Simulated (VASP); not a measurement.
# NaHF2 (C2) in VASP: notebook

The runs below take NaHF2 through single point, with LDA.

Program: VASP 6.6.1. These are calculated values, not measurements. Logs are shortened: lines on timing, memory, paths and dates and some standing lists are left out, and cuts for length are marked.

## Step 1: The cell of the first run

It takes space group C2 (No. 5, monoclinic). Conventional cell: a = 5.068 Å, b = 5.723 Å, c = 3.244 Å, α = 90.00°, β = 99.16°, γ = 90.00°. Within 3.0 Å of Na (site symmetry 2) lie 6 F at 2.30 to 2.47 Å and 4 H at 2.63 to 2.89 Å. Within 1.5 Å of H (site symmetry 2) lie 2 F at 1.15 Å. F (site symmetry 1) has 1 H at 1.15 Å within 1.5 Å.

## Step 2: Single point, LDA

Input file INCAR:

```
PREC = Accurate
ENCUT = 600
EDIFF = 1E-6
ISMEAR = 0
SIGMA = 0.01
LREAL = False
LASPH = True
NELM = 120
ALGO = Normal
ISIF = 2
LWAVE = False
LCHARG = True
LELF = True
LVHAR = True
NBANDS = 19
GGA_COMPAT = False
```

Input file KPOINTS:

```
Automatic mesh
0
Gamma
  3 3 4
```

Input file POSCAR:

```
NaHF2
1.0
    3.8224060000      0.0000000000      0.0000000000
   -0.4624224580      3.7943317065      0.0000000000
   -0.3424124814     -0.3866764579      3.2028422406
Na H F
1 1 2
Direct
    0.2627520000      0.7372480000      0.5000000000
    0.9016830000      0.0983170000      0.0000000000
    0.1231410000      0.2834740000      0.8906200000
    0.7165260000      0.8768590000      0.1093800000
```

Potentials or basis: VASP PAW LDA potentials, release 64 (Na_pv, H, F).

Run with:

```bash
> cat potpaw_LDA.64/Na_pv/POTCAR potpaw_LDA.64/H/POTCAR potpaw_LDA.64/F/POTCAR > POTCAR
> mpirun -np 1 vasp_std > vasp.out
```

OUTCAR:

```text
PREC = Accurate
   ENCUT = 600
   EDIFF = 1E-6
   ISMEAR = 0
   LREAL = False
   LASPH = True
   NELM = 120
   ISIF = 2

 ion  position               nearest neighbor table
   1  0.263  0.737  0.500-   3 2.30   4 2.30
   2  0.902  0.098  0.000-   4 1.15   3 1.15
   3  0.123  0.283  0.891-   2 1.15   1 2.30
   4  0.717  0.877  0.109-   2 1.15   1 2.30

  LATTYP: Found a base centered monoclinic cell.
 ALAT       =     5.0681794070
 B/A-ratio  =     1.1292709203
 C/A-ratio  =     0.6401154615
 COS(beta)  =    -0.1592040529

  Lattice vectors:

 A1 = (   3.8224060000,   0.0000000000,   0.0000000000)
 A2 = (  -0.4624224580,   3.7943317065,   0.0000000000)
 A3 = (  -0.3424124814,  -0.3866764579,   3.2028422406)

Analysis of symmetry for initial positions (statically):
=====================================================================
 Subroutine PRICEL returns:
 Original cell was already a primitive cell.

 Routine SETGRP: Setting up the symmetry group for a
 base centered monoclinic supercell.

 Subroutine GETGRP returns: Found  2 space group operations
 (whereof  2 operations were pure point group operations)
 out of a pool of  4 trial point group operations.

The static configuration has the point symmetry C_2 .

Analysis of symmetry for dynamics (positions and initial velocities):
=====================================================================
 Subroutine PRICEL returns:
 Original cell was already a primitive cell.

 Routine SETGRP: Setting up the symmetry group for a
 base centered monoclinic supercell.

 Subroutine GETGRP returns: Found  2 space group operations
 (whereof  2 operations were pure point group operations)
 out of a pool of  4 trial point group operations.

The dynamic configuration has the point symmetry C_2 .

 Subroutine INISYM returns: Found  2 space group operations
 (whereof  2 operations are pure point group operations),
 and found     1 'primitive' translations

----------------------------------------------------------------------------------------

                                     Primitive cell

  volume of cell :      46.4523

  direct lattice vectors                    reciprocal lattice vectors
     3.822406000  0.000000000  0.000000000     0.261615328  0.031883560  0.031818294
    -0.462422458  3.794331706  0.000000000     0.000000000  0.263551022  0.031818294
    -0.342412481 -0.386676458  3.202842241     0.000000000  0.000000000  0.312222684

  length of vectors
     3.822406000  3.822406000  3.244220000     0.265464772  0.265464772  0.312222684

  position of ions in fractional coordinates (direct lattice)
     0.262752000  0.737248000  0.500000000
     0.901683000  0.098317000  0.000000000
     0.123141000  0.283474000  0.890620000
     0.716526000  0.876859000  0.109380000

  ion indices of the primitive-cell ions
   primitive index   ion index
                 1           1
                 2           2
                 3           3
                 4           4

----------------------------------------------------------------------------------------

 KPOINTS: Automatic mesh

Automatic generation of k-mesh.
 Grid dimensions read from file:
 generate k-points for:    3    3    4

 Generating k-lattice:

  Cartesian coordinates                     Fractional coordinates (reciprocal lattice)
     0.087205109  0.010627853  0.010606098     0.333333333 -0.000000000  0.000000000
     0.000000000  0.087850341  0.010606098     0.000000000  0.333333333  0.000000000
     0.000000000  0.000000000  0.078055671     0.000000000  0.000000000  0.250000000

  Length of vectors
     0.088488257  0.088488257  0.078055671

  Shift w.r.t. Gamma in fractional coordinates (k-lattice)
     0.000000000  0.000000000  0.000000000

 Subroutine IBZKPT returns following result:
 ===========================================

 Found     14 irreducible k-points:

 Following reciprocal coordinates:
            Coordinates               Weight
  0.000000  0.000000  0.000000      1.000000
  0.333333  0.000000  0.000000      4.000000
  0.333333  0.333333  0.000000      2.000000
 -0.333333  0.333333 -0.000000      2.000000
  0.000000  0.000000  0.250000      2.000000
  0.333333  0.000000  0.250000      4.000000
 -0.333333 -0.000000  0.250000      4.000000
  0.333333  0.333333  0.250000      2.000000
 -0.333333  0.333333  0.250000      4.000000
 -0.333333 -0.333333  0.250000      2.000000
  0.000000  0.000000  0.500000      1.000000
  0.333333  0.000000  0.500000      4.000000
  0.333333  0.333333  0.500000      2.000000
 -0.333333  0.333333  0.500000      2.000000
   k-points           NKPTS =     14   k-points in BZ     NKDIM =     14   number of bands    NBANDS=     19
   number of dos      NEDOS =    301   number of ions     NIONS =      4
   total plane-waves  NPLWV =  28672
   dimension x,y,z NGX =    32 NGY =   32 NGZ =   28
   dimension x,y,z NGXF=    64 NGYF=   64 NGZF=   56
   ions per type =               1   1   2
   NGX,Y,Z   is equivalent  to a cutoff of  13.92, 13.92, 14.35 a.u.
   NGXF,Y,Z  is equivalent  to a cutoff of  27.84, 27.84, 28.70 a.u.
 SYSTEM =  unknown system
   PREC   = accura    normal or accurate (medium, high low for compatibility)
   ISTART =      0    job   : 0-new  1-cont  2-samecut
   ICHARG =      2    charge: 1-file 2-atom 10-const
   ISPIN  =      1    spin polarized calculation?
   LNONCOLLINEAR =      F non collinear calculations
   LSORBIT =      F    spin-orbit coupling
   LASPH  =      T    aspherical Exc in radial PAW
   ENCUT  =  600.0 eV  44.10 Ry    6.64 a.u.   7.63  7.63  6.48*2*pi/ulx,y,z
   NELM   =    120;   NELMIN=  2; NELMDL= -5     # of ELM steps
   EDIFF  = 0.1E-05   stopping-criterion for ELM
   LREAL  =      F    real-space projection
   EDIFFG = 0.1E-04   stopping-criterion for IOM
   NSW    =      0    number of steps for IOM
   IBRION =     -1    ionic relax: 0-MD 1-quasi-New 2-CG
   NFREE  =      0    steps in history (QN), initial steepest desc. (CG)
   ISIF   =      2    stress and relaxation
   ISYM   =      2    0-nonsym 1-usesym 2-fastsym
   POTIM  = 0.5000    time-step for ionic-motion
   TEBEG  =    0.0;   TEEND  =   0.0 temperature during run
   PSTRESS=    0.0 pullay stress
   NELECT =      22.0000    total number of electrons
   NUPDOWN=      -1.0000    fix difference up-down
   EMIN   =  10.00;   EMAX   =-10.00  energy-range for DOS
   EFERMI =   0.00;   METHOD = LEGACY
   ISMEAR =     0;   SIGMA  =   0.01  broadening in eV -4-tet -1-fermi 0-gaus
   EFERMI_NEDOS =   21; number of points for ismear=-14 and -15
   IALGO  =     38    algorithm
   IMIX   =      4    mixing-type and parameters
     AMIX     =   0.40;   BMIX     =  1.00
     AMIX_MAG =   1.60;   BMIX_MAG =  1.00
  volume/ion in A,a.u.               =      11.61        78.37
  Fermi-wavevector in a.u.,A,eV,Ry     =   1.276086  2.411452 22.155655  1.628395
  Thomas-Fermi vector in A             =   2.408762
   LORBIT       =      0    0 simple, 1 ext, 2 COOP (PROOUT), +10 PAW based schemes
   GGA     = CA    functional components
   LHFCALC =     F    Hartree Fock is set to
   AEXX    =    0.0000 exact exchange contribution
   IVDW    =     0    specifies the selected vdW correction
   LEPSILON=     F    determine dielectric tensor
   LRPA    =     F    only Hartree local field effects (RPA)
 non-spin polarized calculation
 Gauss-broadening in eV      SIGMA  =   0.01
  energy-cutoff  :      600.00
  volume of cell :       46.45
 maximum number of plane-waves:      1561
 NGX is ok and might be reduce to    30
   NGX = 15   NGY = 15   NGZ = 13

 number of electron      22.0000011 magnetization

 Free energy of the ion-electron system (eV)
  ---------------------------------------------------
  ext. energy  EPLUGINS =         0.00000000
  ---------------------------------------------------
  free energy    TOTEN  =       -18.45821185 eV

  energy without entropy =      -18.45821185  energy(sigma->0) =      -18.45821185

 E-fermi :  -3.7243     XC(G=0):  -9.0184

 val. band max:       -3.8110144783   @ k =   0.3333   0.3333   0.0000
 cond. band min:       2.4040397998   @ k =   0.0000   0.0000   0.0000
 fundamental gap:      6.2150542781
 Fermi energy:        -3.7243397835

 k-point     1 :       0.0000    0.0000    0.0000
  band No.  band energies     occupation
      1     -24.1278      2.00000
      2     -23.0357      2.00000
      3     -22.8582      2.00000
      4     -22.8230      2.00000
      5     -22.4333      2.00000
      6      -8.4716      2.00000
[... 11 lines left out ...]
     18      14.3403      0.00000
     19      17.4487      0.00000

 k-point     2 :       0.3333    0.0000    0.0000
  band No.  band energies     occupation
      1     -24.1160      2.00000
      2     -23.0259      2.00000
      3     -22.8340      2.00000
      4     -22.8027      2.00000
      5     -22.5005      2.00000
      6      -8.3020      2.00000
[... 11 lines left out ...]
     18      15.0758      0.00000
     19      17.7624      0.00000

 k-point     3 :       0.3333    0.3333    0.0000
  band No.  band energies     occupation
      1     -24.0974      2.00000
      2     -23.1473      2.00000
      3     -22.8219      2.00000
      4     -22.7155      2.00000
      5     -22.4797      2.00000
      6      -8.4078      2.00000
[... 11 lines left out ...]
     18      16.3118      0.00000
     19      17.8524      0.00000

 k-point     4 :      -0.3333    0.3333   -0.0000
  band No.  band energies     occupation
      1     -24.0929      2.00000
      2     -23.2015      2.00000
      3     -22.8204      2.00000
      4     -22.7681      2.00000
      5     -22.3630      2.00000
      6      -8.6651      2.00000
[... 187 lines left out ...]
     18      15.1015      0.00000
     19      15.7930      0.00000

 k-point    13 :       0.3333    0.3333    0.5000
  band No.  band energies     occupation
      1     -23.8469      2.00000
      2     -23.2151      2.00000
      3     -22.8704      2.00000
      4     -22.8310      2.00000
      5     -22.4471      2.00000
      6      -8.5423      2.00000
[... 11 lines left out ...]
     18      13.9419      0.00000
     19      15.8864      0.00000

 k-point    14 :      -0.3333    0.3333    0.5000
  band No.  band energies     occupation
      1     -23.9603      2.00000
      2     -22.9895      2.00000
      3     -22.8519      2.00000
      4     -22.7945      2.00000
      5     -22.6063      2.00000
      6      -8.6979      2.00000
[... 11 lines left out ...]
     18      12.8560      0.00000
     19      14.9796      0.00000

------------------------ aborting loop because EDIFF is reached ----------------------------------------

  FORCE on cell =-STRESS in cart. coord.  units (eV):
  Direction    XX          YY          ZZ          XY          YZ          ZX
  --------------------------------------------------------------------------------------
  -------------------------------------------------------------------------------------
  Total       -1.1768755     -1.2316573     -1.3477665     -0.2247517     -0.0067067     -0.0059390
  in kB      -40.5913452    -42.4808135    -46.4855085     -7.7518612     -0.2313201     -0.2048404
  external PRESSURE =     -43.1858891 kB  Pullay stress =       0.0000000 kB

 VOLUME and BASIS-vectors are now :
 -----------------------------------------------------------------------------
  energy-cutoff  :      600.00
  volume of cell :       46.45
      direct lattice vectors                 reciprocal lattice vectors
     3.822406000  0.000000000  0.000000000     0.261615328  0.031883560  0.031818294
    -0.462422458  3.794331706  0.000000000     0.000000000  0.263551022  0.031818294
    -0.342412481 -0.386676458  3.202842241     0.000000000  0.000000000  0.312222684

 POSITION                                       TOTAL-FORCE (eV/Angst)
 -----------------------------------------------------------------------------------
      0.49222      2.60403      1.60142         0.041882     -0.037088      0.000000
      3.40113      0.37305      0.00000         0.003913     -0.003465      0.000000
      0.03465      0.73121      2.85252         0.029407      0.079342      0.026900
      2.29592      3.28480      0.35033        -0.075202     -0.038789     -0.026900
 -----------------------------------------------------------------------------------
    total drift:                                0.000695     -0.000615      0.000000

  FREE ENERGIE OF THE ION-ELECTRON SYSTEM (eV)
  ---------------------------------------------------
  free  energy   TOTEN  =       -18.4582118534 eV

  energy  without entropy=      -18.4582118534  energy(sigma->0) =      -18.45821185
```

Run time: 14 s. Hardware: 1 thread of Intel Xeon 8259CL, shared host; peak memory 0.15 GiB.

What came out:

```yaml
Free_energy: -18.4582 eV
Pressure: -4.3 GPa
Largest_force: 0.089 eV/Å
Band_gap_on_the_k_mesh: 6.21 eV, indirect (least direct gap 6.61 eV)
```

Forces in eV/Å, atoms in the order of the input:
```
Na   0.042 -0.037  0.000
H    0.004 -0.003  0.000
F    0.029  0.079  0.027
F   -0.075 -0.039 -0.027
```

Stress tensor (GPa, compression positive):
```
-4.06 -0.78 -0.02
-0.78 -4.25 -0.02
-0.02 -0.02 -4.65
```

Caveat: the k points lie up to 0.56 Å⁻¹ apart.

## Step 3: Single point, LDA

Input file INCAR:

```
SYSTEM = NaHF2
PREC     = Accurate       ! precision mode
ENCUT    = 600            ! plane-wave cutoff, eV
EDIFF    = 1E-6           ! SCF threshold, eV
ISMEAR   = 0              ! smearing method
SIGMA    = 0.01           ! smearing width, eV
LREAL    = .FALSE.        ! projectors in reciprocal space
LASPH    = .TRUE.         ! aspherical terms in the spheres
NELM     = 120            ! most SCF steps
ALGO     = Normal         ! electronic algorithm
ISIF     = 2              ! what is computed and relaxed
LWAVE    = .FALSE.        ! write WAVECAR
LCHARG   = .FALSE.        ! write CHGCAR
GGA      = CA             ! functional
NBANDS   = 19             ! bands
GGA_COMPAT= .FALSE.
```

Input file KPOINTS:

```
regular mesh
0
G
  3 3 4
  0 0 0
```

POSCAR is that of step 2.

Potentials or basis: VASP PAW LDA potentials, release 64 (Na_pv, H, F).

Run with:

```bash
> cat potpaw_LDA.64/Na_pv/POTCAR potpaw_LDA.64/H/POTCAR potpaw_LDA.64/F/POTCAR > POTCAR
> mpirun -np 1 vasp_std > vasp.out
```

It took 15 s on 1 thread of Intel Xeon 8259CL, shared host; peak memory 0.15 GiB.

It converged, with:

```
Free energy            : -18.4582 eV
Pressure               : -4.3 GPa
Largest force          : 0.089 eV/Å
Band gap on the k mesh : 6.21 eV, indirect (least direct gap 6.61 eV)
```

Forces on the atoms (eV/Å):
```
Na   0.042 -0.037  0.000
H    0.004 -0.003  0.000
F    0.029  0.079  0.027
F   -0.075 -0.039 -0.027
```

Stress tensor (GPa, compression positive):
```
-4.06 -0.78 -0.02
-0.78 -4.25 -0.02
-0.02 -0.02 -4.65
```

Levels at points of the mesh, in eV from the valence-band top:
| k point | band 8 | band 9 | band 10 | band 11 | band 12 | band 13 | band 14 | band 15 |
| --- | --- | --- | --- | --- | --- | --- | --- | --- |
| (0.00, 0.00, 0.00) | -0.62 | -0.58 | -0.41 | -0.39 | 6.21 | 12.78 | 15.12 | 15.96 |
| (0.00, 0.00, 0.50) | -0.81 | -0.60 | -0.48 | -0.36 | 10.26 | 10.48 | 13.56 | 16.56 |

Caveat: the k points lie up to 0.56 Å⁻¹ apart.
